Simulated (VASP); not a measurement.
# Zn2GeN2 (P6/mmm) in VASP: a series of runs

Zn2GeN2 is run at these levels: PBE; tasks: single point, relaxation of cell and atoms.

Everything below comes from runs of VASP 6.6.1. Logs are shortened: lines on timing, memory, paths and dates and some standing lists are left out, and cuts for length are marked.

## (1) The cell of the first run

Symmetry: P6/mmm, No. 191, hexagonal system. The conventional cell has a = 4.041 Å, b = 4.041 Å, c = 5.085 Å, α = 90.00°, β = 90.00°, γ = 120.00°. Within 3.1 Å of Zn (site symmetry -6m2) lie 3 Zn at 2.33 Å and 6 N at 2.51 Å. Ge (site symmetry 6/mmm) has 2 N at 1.61 Å within 2.1 Å. Within 2.1 Å of N (site symmetry 6mm) lie 1 Ge at 1.61 Å and 1 N at 1.87 Å.

The cell was generated, and may not be a known phase.

## (2) Single point, PBE

Contents of INCAR:

```
SYSTEM = Zn2GeN2
ALGO = Normal
EDIFF = 1E-6
ENCUT = 520
GGA = PE
ISIF = 2
ISMEAR = 0
LASPH = .TRUE.
LCHARG = .FALSE.
LREAL = .FALSE.
LWAVE = .FALSE.
NBANDS = 32
NELM = 100
PREC = Accurate
SIGMA = 0.1
```

Contents of KPOINTS:

```
k-points
0
G
  6 6 4
  0 0 0
```

Contents of POSCAR:

```
Zn2GeN2
1.0
    4.0406175400      0.0000000000      0.0000000000
   -2.0203087700      3.4992774300      0.0000000000
    0.0000000000      0.0000000000      5.0850656700
Zn Ge N
2 1 2
Direct
    0.3333333300      0.6666666700      0.0000000000
    0.6666666700      0.3333333300      0.0000000000
    0.0000000000      0.0000000000      0.5000000000
    0.0000000000      0.0000000000      0.1839810800
    0.0000000000      0.0000000000      0.8160189200
```

Potentials or basis: VASP PAW PBE potentials, release 64 (Zn, Ge_d, N).

Command:

```bash
cat potpaw_PBE.64/Zn/POTCAR potpaw_PBE.64/Ge_d/POTCAR potpaw_PBE.64/N/POTCAR > POTCAR
mpirun -np 1 vasp_std > vasp.out
```

OUTCAR:

```text
SYSTEM = Zn2GeN2
   EDIFF = 1E-6
   ENCUT = 520
   GGA = PE
   ISIF = 2
   ISMEAR = 0
   LASPH = .TRUE.
   LREAL = .FALSE.
   NELM = 100
   PREC = Accurate

 ion  position               nearest neighbor table
   1  0.333  0.667  0.000-   2 2.33   2 2.33   2 2.33
   2  0.667  0.333  0.000-   1 2.33   1 2.33   1 2.33
   3  0.000  0.000  0.500-   4 1.61   5 1.61
   4  0.000  0.000  0.184-   3 1.61
   5  0.000  0.000  0.816-   3 1.61

  LATTYP: Found a hexagonal cell.
 ALAT       =     4.0406175400
 C/A-ratio  =     1.2584872534

  Lattice vectors:

 A1 = (   4.0406175400,   0.0000000000,   0.0000000000)
 A2 = (  -2.0203087700,   3.4992774300,   0.0000000000)
 A3 = (   0.0000000000,   0.0000000000,   5.0850656700)

Analysis of symmetry for initial positions (statically):
=====================================================================
 Subroutine PRICEL returns:
 Original cell was already a primitive cell.

 Routine SETGRP: Setting up the symmetry group for a
 hexagonal supercell.

 Subroutine GETGRP returns: Found 24 space group operations
 (whereof 24 operations were pure point group operations)
 out of a pool of 24 trial point group operations.

The static configuration has the point symmetry D_6h.

Analysis of symmetry for dynamics (positions and initial velocities):
=====================================================================
 Subroutine PRICEL returns:
 Original cell was already a primitive cell.

 Routine SETGRP: Setting up the symmetry group for a
 hexagonal supercell.

 Subroutine GETGRP returns: Found 24 space group operations
 (whereof 24 operations were pure point group operations)
 out of a pool of 24 trial point group operations.

The dynamic configuration has the point symmetry D_6h.

 Subroutine INISYM returns: Found 24 space group operations
 (whereof 24 operations are pure point group operations),
 and found     1 'primitive' translations

----------------------------------------------------------------------------------------

                                     Primitive cell

  volume of cell :      71.8990

  direct lattice vectors                    reciprocal lattice vectors
     4.040617540  0.000000000  0.000000000     0.247486923  0.142886642  0.000000000
    -2.020308770  3.499277430  0.000000000     0.000000000  0.285773283  0.000000000
     0.000000000  0.000000000  5.085065670     0.000000000  0.000000000  0.196654294

  length of vectors
     4.040617540  4.040617534  5.085065670     0.285773283  0.285773283  0.196654294

  position of ions in fractional coordinates (direct lattice)
     0.333333330  0.666666670  0.000000000
     0.666666670  0.333333330  0.000000000
     0.000000000  0.000000000  0.500000000
     0.000000000  0.000000000  0.183981080
     0.000000000  0.000000000  0.816018920

  ion indices of the primitive-cell ions
   primitive index   ion index
                 1           1
                 2           2
                 3           3
                 4           4
                 5           5

----------------------------------------------------------------------------------------

 KPOINTS: k-points

Automatic generation of k-mesh.
 Grid dimensions read from file:
 generate k-points for:    6    6    4

 Generating k-lattice:

  Cartesian coordinates                     Fractional coordinates (reciprocal lattice)
     0.041247820  0.023814440  0.000000000     0.166666667  0.000000000  0.000000000
     0.000000000  0.047628881  0.000000000     0.000000000  0.166666667  0.000000000
     0.000000000  0.000000000  0.049163574     0.000000000  0.000000000  0.250000000

  Length of vectors
     0.047628880  0.047628881  0.049163574

  Shift w.r.t. Gamma in fractional coordinates (k-lattice)
     0.000000000  0.000000000  0.000000000

 Subroutine IBZKPT returns following result:
 ===========================================

 Found     21 irreducible k-points:

 Following reciprocal coordinates:
            Coordinates               Weight
  0.000000  0.000000  0.000000      1.000000
  0.166667 -0.000000  0.000000      6.000000
  0.333333 -0.000000  0.000000      6.000000
  0.500000 -0.000000  0.000000      3.000000
  0.166667  0.166667  0.000000      6.000000
  0.333333  0.166667  0.000000     12.000000
[... 13 lines left out ...]
  0.333333  0.166667  0.500000     12.000000
  0.333333  0.333333  0.500000      2.000000
   k-points           NKPTS =     21   k-points in BZ     NKDIM =     21   number of bands    NBANDS=     32
   number of dos      NEDOS =    301   number of ions     NIONS =      5
   total plane-waves  NPLWV =  36000
   dimension x,y,z NGX =    30 NGY =   30 NGZ =   40
   dimension x,y,z NGXF=    60 NGYF=   60 NGZF=   80
   ions per type =               2   1   2
   NGX,Y,Z   is equivalent  to a cutoff of  12.34, 12.34, 13.08 a.u.
   NGXF,Y,Z  is equivalent  to a cutoff of  24.69, 24.69, 26.15 a.u.
 SYSTEM =  Zn2GeN2
   PREC   = accura    normal or accurate (medium, high low for compatibility)
   ISTART =      0    job   : 0-new  1-cont  2-samecut
   ICHARG =      2    charge: 1-file 2-atom 10-const
   ISPIN  =      1    spin polarized calculation?
   LNONCOLLINEAR =      F non collinear calculations
   LSORBIT =      F    spin-orbit coupling
   LASPH  =      T    aspherical Exc in radial PAW
   ENCUT  =  520.0 eV  38.22 Ry    6.18 a.u.   7.51  7.51  9.45*2*pi/ulx,y,z
   NELM   =    100;   NELMIN=  2; NELMDL= -5     # of ELM steps
   EDIFF  = 0.1E-05   stopping-criterion for ELM
   LREAL  =      F    real-space projection
   EDIFFG = 0.1E-04   stopping-criterion for IOM
   NSW    =      0    number of steps for IOM
   IBRION =     -1    ionic relax: 0-MD 1-quasi-New 2-CG
   NFREE  =      0    steps in history (QN), initial steepest desc. (CG)
   ISIF   =      2    stress and relaxation
   ISYM   =      2    0-nonsym 1-usesym 2-fastsym
   POTIM  = 0.5000    time-step for ionic-motion
   TEBEG  =    0.0;   TEEND  =   0.0 temperature during run
   PSTRESS=    0.0 pullay stress
   NELECT =      48.0000    total number of electrons
   NUPDOWN=      -1.0000    fix difference up-down
   EMIN   =  10.00;   EMAX   =-10.00  energy-range for DOS
   EFERMI =   0.00;   METHOD = LEGACY
   ISMEAR =     0;   SIGMA  =   0.10  broadening in eV -4-tet -1-fermi 0-gaus
   EFERMI_NEDOS =   21; number of points for ismear=-14 and -15
   IALGO  =     38    algorithm
   IMIX   =      4    mixing-type and parameters
     AMIX     =   0.40;   BMIX     =  1.00
     AMIX_MAG =   1.60;   BMIX_MAG =  1.00
  volume/ion in A,a.u.               =      14.38        97.04
  Fermi-wavevector in a.u.,A,eV,Ry     =   1.430807  2.703833 27.853960  2.047208
  Thomas-Fermi vector in A             =   2.550612
   LORBIT       =      0    0 simple, 1 ext, 2 COOP (PROOUT), +10 PAW based schemes
   GGA     = PE    functional components
   LHFCALC =     F    Hartree Fock is set to
   AEXX    =    0.0000 exact exchange contribution
   IVDW    =     0    specifies the selected vdW correction
   LEPSILON=     F    determine dielectric tensor
   LRPA    =     F    only Hartree local field effects (RPA)
 non-spin polarized calculation
 Gauss-broadening in eV      SIGMA  =   0.10
  energy-cutoff  :      520.00
  volume of cell :       71.90
 maximum number of plane-waves:      1962
   NGX = 15   NGY = 15   NGZ = 19

 number of electron      48.0000044 magnetization

 Free energy of the ion-electron system (eV)
  ---------------------------------------------------
  ext. energy  EPLUGINS =         0.00000000
  ---------------------------------------------------
  free energy    TOTEN  =       -15.31266381 eV

  energy without entropy =      -15.30000323  energy(sigma->0) =      -15.30633352

 E-fermi :   4.0779     XC(G=0): -10.6155

 val. band max:        4.0507075359   @ k =   0.3333  -0.0000   0.0000
 cond. band min:       4.0941894191   @ k =   0.5000  -0.0000   0.0000
 fundamental gap:      0.0434818832
 Fermi energy:         4.0778740330

 k-point     1 :       0.0000    0.0000    0.0000
  band No.  band energies     occupation
      1     -21.9277      2.00000
      2     -21.2921      2.00000
      3     -21.2921      2.00000
      4     -21.2233      2.00000
      5     -21.2233      2.00000
      6     -13.3107      2.00000
[... 24 lines left out ...]
     31       9.6082      0.00000
     32      13.0110      0.00000

 k-point     2 :       0.1667   -0.0000    0.0000
  band No.  band energies     occupation
      1     -21.9272      2.00000
      2     -21.2921      2.00000
      3     -21.2911      2.00000
      4     -21.2238      2.00000
      5     -21.2234      2.00000
      6     -13.2315      2.00000
[... 24 lines left out ...]
     31      11.5463      0.00000
     32      11.9385      0.00000

 k-point     3 :       0.3333   -0.0000    0.0000
  band No.  band energies     occupation
      1     -21.9262      2.00000
      2     -21.2922      2.00000
      3     -21.2890      2.00000
      4     -21.2249      2.00000
      5     -21.2237      2.00000
      6     -13.0663      2.00000
[... 24 lines left out ...]
     31      10.2662      0.00000
     32      11.3141      0.00000

 k-point     4 :       0.5000   -0.0000    0.0000
  band No.  band energies     occupation
      1     -21.9256      2.00000
      2     -21.2922      2.00000
      3     -21.2880      2.00000
      4     -21.2254      2.00000
      5     -21.2238      2.00000
      6     -12.9800      2.00000
[... 549 lines left out ...]
     31      10.7115      0.00000
     32      13.7367      0.00000

 k-point    20 :       0.3333    0.1667    0.5000
  band No.  band energies     occupation
      1     -21.9143      2.00000
      2     -21.2915      2.00000
      3     -21.2887      2.00000
      4     -21.2259      2.00000
      5     -21.2247      2.00000
      6     -12.8015      2.00000
[... 24 lines left out ...]
     31      10.5058      0.00000
     32      13.5529      0.00000

 k-point    21 :       0.3333    0.3333    0.5000
  band No.  band energies     occupation
      1     -21.9142      2.00000
      2     -21.2899      2.00000
      3     -21.2898      2.00000
      4     -21.2255      2.00000
      5     -21.2255      2.00000
      6     -12.7669      2.00000
[... 24 lines left out ...]
     31       9.9299      0.00000
     32      13.5617      0.00000

------------------------ aborting loop because EDIFF is reached ----------------------------------------

  FORCE on cell =-STRESS in cart. coord.  units (eV):
  Direction    XX          YY          ZZ          XY          YZ          ZX
  --------------------------------------------------------------------------------------
  -------------------------------------------------------------------------------------
  Total        4.7587770      4.7587770     32.1535748      0.0000000      0.0000000      0.0000000
  in kB      106.0433034    106.0433030    716.5015926      0.0000000      0.0000000      0.0000000
  external PRESSURE =     309.5293997 kB  Pullay stress =       0.0000000 kB

 VOLUME and BASIS-vectors are now :
 -----------------------------------------------------------------------------
  energy-cutoff  :      520.00
  volume of cell :       71.90
      direct lattice vectors                 reciprocal lattice vectors
     4.040617540  0.000000000  0.000000000     0.247486923  0.142886642  0.000000000
    -2.020308770  3.499277430  0.000000000     0.000000000  0.285773283  0.000000000
     0.000000000  0.000000000  5.085065670     0.000000000  0.000000000  0.196654294

 POSITION                                       TOTAL-FORCE (eV/Angst)
 -----------------------------------------------------------------------------------
     -0.00000      2.33285      0.00000         0.000000     -0.000000      0.000000
      2.02031      1.16643      0.00000        -0.000000      0.000000      0.000000
      0.00000      0.00000      2.54253        -0.000000      0.000000      0.000000
      0.00000      0.00000      0.93556         0.000000     -0.000000     -2.959361
      0.00000      0.00000      4.14951         0.000000      0.000000      2.959361
 -----------------------------------------------------------------------------------
    total drift:                               -0.000000      0.000000     -0.000000

  FREE ENERGIE OF THE ION-ELECTRON SYSTEM (eV)
  ---------------------------------------------------
  free  energy   TOTEN  =       -15.3126638068 eV

  energy  without entropy=      -15.3000032259  energy(sigma->0) =      -15.30633352
```

Wall time 59 s (1 thread of Oxide Virtual Turin-like, shared host); peak memory 0.17 GiB.

Results:

| Quantity | Value |
| --- | --- |
| Free energy | -15.3127 eV |
| Pressure | 31.0 GPa |
| Largest force | 2.959 eV/Å |
| Band gap on the k mesh | zero (bands 24 and 25 overlap by 1.79 eV) |

Forces on the atoms (eV/Å):
```
Zn   0.000  0.000  0.000
Zn   0.000  0.000  0.000
Ge   0.000  0.000  0.000
N    0.000  0.000 -2.959
N    0.000  0.000  2.959
```

Stress tensor (GPa, compression positive):
```
10.60  0.00  0.00
 0.00 10.60  0.00
 0.00  0.00 71.65
```

Levels at points of the mesh, in eV from the Fermi level:
```tsv
k point	band 22	band 23	band 24	band 25	band 26	band 27
(0.00, 0.00, 0.00)	-1.76	-1.76	-0.36	1.06	1.76	2.81
(0.50, 0.00, 0.00)	-1.80	-1.73	-0.49	0.02	1.72	2.39
(0.00, 0.00, 0.50)	-3.40	-3.26	-3.26	-0.34	3.12	3.12
(0.50, 0.00, 0.50)	-3.92	-3.44	-1.16	1.70	1.97	2.06
```

Caveat: the stress differs along the axes, from 11 to 72 GPa; forces of over 1 eV/Å act on the atoms, so gaps and moduli don't describe the material at rest.

## (3) Single point, PBE

This run uses another cell than the first one, of 17.82 Å³/atom.

Contents of INCAR:

```
  PREC = Accurate
  ENCUT = 520
  EDIFF = 1E-7
  ISMEAR = 0
  SIGMA = 0.1
  LREAL = False
  LASPH = True
  NELM = 100
  ALGO = Normal
  ISIF = 2
  LWAVE = False
  LCHARG = True
  GGA = PE
  LELF = True
  LVHAR = True
  NBANDS = 32
```

Contents of KPOINTS:

```
regular mesh
0
Gamma
  6 6 4
```

Contents of POSCAR:

```
Zn2GeN2
1.0
    4.1084589099      0.0000000000      0.0000000000
   -2.0542294549      3.5580297864      0.0000000000
    0.0000000000      0.0000000000      6.0949291209
Zn Ge N
2 1 2
Direct
    0.3333333333      0.6666666667      0.0000000000
    0.6666666667      0.3333333333      0.0000000000
    0.0000000000      0.0000000000      0.5000000000
    0.0000000000      0.0000000000      0.2117267068
    0.0000000000      0.0000000000      0.7882732932
```

Potentials or basis: VASP PAW PBE potentials, release 64 (Zn, Ge_d, N).

Command:

```bash
cat potpaw_PBE.64/Zn/POTCAR potpaw_PBE.64/Ge_d/POTCAR potpaw_PBE.64/N/POTCAR > POTCAR
mpirun -np 1 vasp_std > vasp.out
```

Wall time 1.7 min (1 thread of Oxide Virtual Turin-like, shared host); peak memory 0.2 GiB.

Results (log left out):

```
Free energy            : -17.8478 eV
Pressure               : 0.0 GPa
Largest force          : 0.070 eV/Å
Band gap on the k mesh : zero (bands 24 and 25 overlap by 2.33 eV)
```

Forces on the atoms (eV/Å):
```
Zn   0.000  0.000  0.000
Zn   0.000  0.000  0.000
Ge   0.000  0.000  0.000
N    0.000  0.000  0.070
N    0.000  0.000 -0.070
```

Stress tensor (GPa, compression positive):
```
 0.13  0.00  0.00
 0.00  0.13  0.00
 0.00  0.00 -0.41
```

Levels at points of the mesh, in eV from the Fermi level:
```tsv
k point	band 20	band 21	band 22	band 23	band 24	band 25	band 26	band 27	band 28	band 29
(0.00, 0.00, 0.00)	-2.56	-2.56	-2.51	-1.21	-1.21	1.42	2.05	3.78	3.78	3.87
(0.50, 0.00, 0.00)	-3.44	-2.58	-2.24	-1.31	-1.29	-1.05	2.24	2.32	2.54	4.96
(0.00, 0.00, 0.50)	-2.20	-2.20	-2.12	-1.78	-1.78	0.16	3.87	3.87	4.15	4.39
(0.50, 0.00, 0.50)	-5.13	-4.03	-2.78	-2.42	-0.30	1.28	1.71	2.38	3.74	4.54
```

[end of part 1 of 2]

The gap in the log of VASP goes by the Fermi energy; the results here count the filled bands.